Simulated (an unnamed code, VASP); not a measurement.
Se: VASP beside the unnamed code

```
Se
1.0
     5.96006    0.00000    0.00000
    -2.98003    5.16156    0.00000
     0.00000    0.00000    4.86272
Se
3
Direct
  0.15967 0.00000 0.33333
  0.00000 0.15967 0.66667
  0.84033 0.84033 0.00000
```

Alike in both runs: task single point; functional RPBE; k mesh 6 × 6 × 6; occupations fermi-dirac, width 0.05 eV; no spin polarisation.

```csv
,VASP,unnamed code
version,VASP 6.6.1,unnamed code
potentials or method,"VASP PAW PBE potentials, release 64 (Se)","plane waves (420 eV) with PAW, scalar-relativistic"
plane-wave cutoff (eV),520,420
valence electrons in the cell,18,48
```

VASP gave:

| Quantity | Value |
| --- | --- |
| pressure (GPa) | 2.3 |
| traceless stress, the component that is largest in VASP (GPa) | 1.22 |

Estimate the unnamed code's values.

pressure (GPa): 2.2; traceless stress, the component that is largest in VASP (GPa): 1.20.

VASP's potentials were made for PBE, not for RPBE. VASP's potentials hold 18 valence electrons a cell and the unnamed code's 48, so a difference there can come from the potentials and not from the codes.
